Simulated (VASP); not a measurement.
# Ti in VASP: a series of runs

The runs below take Ti through relaxation of the atoms, single point, with LDA.

Program: VASP 6.6.1. These are calculated values, not measurements. Logs are shortened: lines on timing, memory, paths and dates and some standing lists are left out, and cuts for length are marked.

### Step 1. The cell of the first run

The cell holds a slab with vacuum, 4 atoms: a = 2.864 Å, b = 2.864 Å, c = 20.803 Å, α = 90.00°, β = 90.00°, γ = 120.00°.

### Step 2. Relaxation of the atoms, LDA

Input file INCAR:

```
SYSTEM = Ti
PREC = Accurate ; ENCUT = 520
EDIFF = 1E-6 ; ISMEAR = 0
SIGMA = 0.1 ; LREAL = .False.
LASPH = .True. ; NELM = 100
ALGO = Normal ; ISIF = 2
LWAVE = .False. ; LCHARG = .False.
LDIPOL = .True. ; IDIPOL = 3
DIPOL = 0.5 0.5 0.500 ; GGA = CA
IBRION = 2 ; NSW = 70
EDIFFG = -0.03
```

Input file KPOINTS:

```
Automatic mesh
0
Gamma
  12 12 1
  0 0 0
```

Input file POSCAR:

```
Ti
1.0
    2.8641158410      0.0000000000      0.0000000000
   -1.4320579205      2.4803970777      0.0000000000
    0.0000000000      0.0000000000     20.8030624348
Ti
4
Selective dynamics
Direct
    0.6666666667      0.3333333333      0.3364889195  F F F
    0.3333333333      0.6666666667      0.4454963065  F F F
    0.6666666667      0.3333333333      0.5545036935  T T T
    0.3333333333      0.6666666667      0.6635110805  T T T
```

Potentials or basis: VASP PAW LDA potentials, release 64 (Ti_sv).

The run is started by

```
cat potpaw_LDA.64/Ti_sv/POTCAR > POTCAR
mpirun -np 1 vasp_std > vasp.out
```

OUTCAR:

```text
SYSTEM = Ti
   PREC = Accurate
   ENCUT = 520
   EDIFF = 1E-6
   ISMEAR = 0
   LREAL = .False.
   LASPH = .True.
   NELM = 100
   ISIF = 2
   GGA = CA
   IBRION = 2
   NSW = 70
   EDIFFG = -0.03

 ion  position               nearest neighbor table
   1  0.667  0.333  0.336-   2 2.81   2 2.81   2 2.81
   2  0.333  0.667  0.445-   1 2.81   3 2.81   1 2.81   3 2.81   1 2.81   3 2.81
   3  0.667  0.333  0.555-   4 2.81   2 2.81   4 2.81   2 2.81   4 2.81   2 2.81
   4  0.333  0.667  0.664-   3 2.81   3 2.81   3 2.81

  LATTYP: Found a hexagonal cell.
 ALAT       =     2.8641158410
 C/A-ratio  =     7.2633453358

  Lattice vectors:

 A1 = (   2.8641158410,   0.0000000000,   0.0000000000)
 A2 = (  -1.4320579205,   2.4803970777,   0.0000000000)
 A3 = (   0.0000000000,   0.0000000000,  20.8030624348)

Analysis of symmetry for initial positions (statically):
=====================================================================
 Subroutine PRICEL returns:
 Original cell was already a primitive cell.

 Routine SETGRP: Setting up the symmetry group for a
 hexagonal supercell.

 Subroutine GETGRP returns: Found 12 space group operations
 (whereof 12 operations were pure point group operations)
 out of a pool of 24 trial point group operations.

The static configuration has the point symmetry D_3d.

Analysis of symmetry for dynamics (positions and initial velocities):
=====================================================================
 Subroutine PRICEL returns:
 Original cell was already a primitive cell.

 Routine SETGRP: Setting up the symmetry group for a
 hexagonal supercell.

 Subroutine GETGRP returns: Found 12 space group operations
 (whereof 12 operations were pure point group operations)
 out of a pool of 24 trial point group operations.

The dynamic configuration has the point symmetry D_3d.

Analysis of constrained symmetry for selective dynamics:
=====================================================================
 Subroutine PRICEL returns:
 Original cell was already a primitive cell.

 Routine SETGRP: Setting up the symmetry group for a
 hexagonal supercell.

 Subroutine GETGRP returns: Found  6 space group operations
 (whereof  6 operations were pure point group operations)
 out of a pool of 24 trial point group operations.

The constrained configuration has the point symmetry C_3v.

 Subroutine INISYM returns: Found  6 space group operations
 (whereof  6 operations are pure point group operations),
 and found     1 'primitive' translations

----------------------------------------------------------------------------------------

                                     Primitive cell

  volume of cell :     147.7880

  direct lattice vectors                    reciprocal lattice vectors
     2.864115841  0.000000000  0.000000000     0.349147889  0.201580628  0.000000000
    -1.432057920  2.480397078  0.000000000     0.000000000  0.403161256  0.000000000
     0.000000000  0.000000000 20.803062435     0.000000000  0.000000000  0.048069846

  length of vectors
     2.864115841  2.864115841 20.803062435     0.403161256  0.403161256  0.048069846

  position of ions in fractional coordinates (direct lattice)
     0.666666667  0.333333333  0.336488919
     0.333333333  0.666666667  0.445496306
     0.666666667  0.333333333  0.554503694
     0.333333333  0.666666667  0.663511081

  ion indices of the primitive-cell ions
   primitive index   ion index
                 1           1
                 2           2
                 3           3
                 4           4

----------------------------------------------------------------------------------------

 KPOINTS: Automatic mesh

Automatic generation of k-mesh.
 Grid dimensions read from file:
 generate k-points for:   12   12    1

 Generating k-lattice:

  Cartesian coordinates                     Fractional coordinates (reciprocal lattice)
     0.029095657  0.016798386  0.000000000     0.083333333 -0.000000000  0.000000000
     0.000000000  0.033596771  0.000000000     0.000000000  0.083333333  0.000000000
     0.000000000  0.000000000  0.048069846     0.000000000  0.000000000  1.000000000

  Length of vectors
     0.033596771  0.033596771  0.048069846

  Shift w.r.t. Gamma in fractional coordinates (k-lattice)
     0.000000000  0.000000000  0.000000000

 Subroutine IBZKPT returns following result:
 ===========================================

 Found     19 irreducible k-points:

 Following reciprocal coordinates:
            Coordinates               Weight
  0.000000  0.000000  0.000000      1.000000
  0.083333  0.000000  0.000000      6.000000
  0.166667  0.000000  0.000000      6.000000
  0.250000 -0.000000  0.000000      6.000000
  0.333333 -0.000000  0.000000      6.000000
  0.416667 -0.000000  0.000000      6.000000
[... 11 lines left out ...]
  0.333333  0.250000  0.000000     12.000000
  0.333333  0.333333  0.000000      2.000000
   k-points           NKPTS =     19   k-points in BZ     NKDIM =     19   number of bands    NBANDS=     28
   number of dos      NEDOS =    301   number of ions     NIONS =      4
   total plane-waves  NPLWV =  92160
   dimension x,y,z NGX =    24 NGY =   24 NGZ =  160
   dimension x,y,z NGXF=    48 NGYF=   48 NGZF=  320
   ions per type =               4
   NGX,Y,Z   is equivalent  to a cutoff of  13.93, 13.93, 12.79 a.u.
   NGXF,Y,Z  is equivalent  to a cutoff of  27.86, 27.86, 25.57 a.u.
 SYSTEM =  Ti
   PREC   = accura    normal or accurate (medium, high low for compatibility)
   ISTART =      0    job   : 0-new  1-cont  2-samecut
   ICHARG =      2    charge: 1-file 2-atom 10-const
   ISPIN  =      1    spin polarized calculation?
   LNONCOLLINEAR =      F non collinear calculations
   LSORBIT =      F    spin-orbit coupling
   LASPH  =      T    aspherical Exc in radial PAW
   ENCUT  =  520.0 eV  38.22 Ry    6.18 a.u.   5.33  5.33 38.68*2*pi/ulx,y,z
   NELM   =    100;   NELMIN=  2; NELMDL= -5     # of ELM steps
   EDIFF  = 0.1E-05   stopping-criterion for ELM
   LREAL  =      F    real-space projection
   EDIFFG = -.3E-01   stopping-criterion for IOM
   NSW    =     70    number of steps for IOM
   IBRION =      2    ionic relax: 0-MD 1-quasi-New 2-CG
   NFREE  =      1    steps in history (QN), initial steepest desc. (CG)
   ISIF   =      2    stress and relaxation
   ISYM   =      2    0-nonsym 1-usesym 2-fastsym
   POTIM  = 0.5000    time-step for ionic-motion
   TEBEG  =    0.0;   TEEND  =   0.0 temperature during run
   PSTRESS=    0.0 pullay stress
   NELECT =      48.0000    total number of electrons
   NUPDOWN=      -1.0000    fix difference up-down
   EMIN   =  10.00;   EMAX   =-10.00  energy-range for DOS
   EFERMI =   0.00;   METHOD = LEGACY
   ISMEAR =     0;   SIGMA  =   0.10  broadening in eV -4-tet -1-fermi 0-gaus
   EFERMI_NEDOS =   21; number of points for ismear=-14 and -15
   IALGO  =     38    algorithm
   IMIX   =      4    mixing-type and parameters
     AMIX     =   0.40;   BMIX     =  1.00
     AMIX_MAG =   1.60;   BMIX_MAG =  1.00
  volume/ion in A,a.u.               =      36.95       249.33
  Fermi-wavevector in a.u.,A,eV,Ry     =   1.125319  2.126544 17.229633  1.266342
  Thomas-Fermi vector in A             =   2.261995
   LORBIT       =      0    0 simple, 1 ext, 2 COOP (PROOUT), +10 PAW based schemes
   GGA     = CA    functional components
   LHFCALC =     F    Hartree Fock is set to
   AEXX    =    0.0000 exact exchange contribution
   IVDW    =     0    specifies the selected vdW correction
   LEPSILON=     F    determine dielectric tensor
   LRPA    =     F    only Hartree local field effects (RPA)
 conjugate gradient relaxation of ions
 non-spin polarized calculation
 Gauss-broadening in eV      SIGMA  =   0.10
  energy-cutoff  :      520.00
  volume of cell :      147.79
 maximum number of plane-waves:      4013
 NGX is ok and might be reduce to    24

--------------------------------------- Ionic step        1  -------------------------------------------

 number of electron      48.0000012 magnetization

 Free energy of the ion-electron system (eV)
  ---------------------------------------------------
  ext. energy  EPLUGINS =         0.00000000
  ---------------------------------------------------
  free energy    TOTEN  =       -32.12303848 eV

  energy without entropy =      -32.07896770  energy(sigma->0) =      -32.10100309

------------------------ aborting loop because EDIFF is reached ----------------------------------------

  FORCE on cell =-STRESS in cart. coord.  units (eV):
  Direction    XX          YY          ZZ          XY          YZ          ZX
  --------------------------------------------------------------------------------------
  -------------------------------------------------------------------------------------
  Total       -2.0508908     -2.0508908     -2.0539568      0.0000000     -0.0000000     -0.0000000
  in kB      -22.2338188    -22.2338188    -22.2670571      0.0000000     -0.0000000     -0.0000000
  external PRESSURE =     -22.2448982 kB  Pullay stress =       0.0000000 kB
[... 57 lines left out ...]
  FREE ENERGIE OF THE ION-ELECTRON SYSTEM (eV)
  ---------------------------------------------------
  free  energy   TOTEN  =       -32.1573060353 eV

  energy  without entropy=      -32.1145141231  energy(sigma->0) =      -32.13591008

 dipolmoment           0.000000      0.000000      0.072193 electrons x Angstroem

--------------------------------------- Ionic step        3  -------------------------------------------

 number of electron      48.0000009 magnetization

------------------------ aborting loop because EDIFF is reached ----------------------------------------
[... 33 lines left out ...]
--------------------------------------- Ionic step        4  -------------------------------------------

 number of electron      48.0000010 magnetization

 dipolmoment           0.000000      0.000000     -0.003921 electrons x Angstroem

 Free energy of the ion-electron system (eV)
  ---------------------------------------------------
  ext. energy  EPLUGINS =         0.00000000
  ---------------------------------------------------
  free energy    TOTEN  =       -32.17788130 eV

  energy without entropy =      -32.13703714  energy(sigma->0) =      -32.15745922

 E-fermi :   1.3826     XC(G=0):  -6.3338

 val. band max:        1.3790197266   @ k =   0.4167   0.1667   0.0000
 cond. band min:       1.3959777932   @ k =   0.2500  -0.0000   0.0000
 fundamental gap:      0.0169580667
 Fermi energy:         1.3825810116

 k-point     1 :       0.0000    0.0000    0.0000
  band No.  band energies     occupation
      1     -54.7816      2.00000
      2     -54.7230      2.00000
      3     -54.5409      2.00000
      4     -54.4313      2.00000
      5     -31.6909      2.00000
      6     -31.5831      2.00000
[... 578 lines left out ...]
     27       1.5295      0.03777
     28       1.6468      0.00019

------------------------ aborting loop because EDIFF is reached ----------------------------------------

 vacuum level on the upper side and lower side of the slab       (xc-potential included)        -0.136        -0.127

  FORCE on cell =-STRESS in cart. coord.  units (eV):
  Direction    XX          YY          ZZ          XY          YZ          ZX
  --------------------------------------------------------------------------------------
  -------------------------------------------------------------------------------------
  Total       -1.5757380     -1.5757380     -1.5286061      0.0000000     -0.0000000      0.0000000
  in kB      -17.0826611    -17.0826611    -16.5717020      0.0000000     -0.0000000      0.0000000
  external PRESSURE =     -16.9123414 kB  Pullay stress =       0.0000000 kB
[... 19 lines left out ...]
  FREE ENERGIE OF THE ION-ELECTRON SYSTEM (eV)
  ---------------------------------------------------
  free  energy   TOTEN  =       -32.1778813033 eV

  energy  without entropy=      -32.1370371386  energy(sigma->0) =      -32.15745922

 reached required accuracy - stopping structural energy minimisation

 vacuum level on the upper side and lower side of the slab         5.995         5.998
```

Run time: 6.1 min. Hardware: 1 thread of Intel Xeon Platinum 8488C (Sapphire Rapids), shared host; peak memory 0.25 GiB.

What came out:

- Free energy: -32.1779 eV
- Energy gained by relaxing: 13.7 meV/atom
- Ionic steps: 4
- Band gap on the k mesh: zero (bands 24 and 25 overlap by 0.94 eV)

Step by step:
```csv
step,energy change (eV),largest force on free atoms (eV/Å),pressure (GPa)
1,0.0000,0.7415,-2.22
2,-0.0343,0.4822,-2.05
3,-0.0547,0.0602,-1.64
4,-0.0548,0.0168,-1.69
```

Final structure:
```yaml
crystal:
  lattice:
    - [2.86412, 0.00000, 0.00000]
    - [-1.43206, 2.48040, 0.00000]
    - [0.00000, 0.00000, 20.80306]
  atoms:
    - { symbol: Ti, position: [0.66667, 0.33333, 0.33649] }
    - { symbol: Ti, position: [0.33333, 0.66667, 0.44550] }
    - { symbol: Ti, position: [0.66667, 0.33333, 0.55866] }
    - { symbol: Ti, position: [0.33333, 0.66667, 0.66045] }
```

[end of part 1 of 2]

The gap in the log of VASP goes by the Fermi energy; the results here count the filled bands.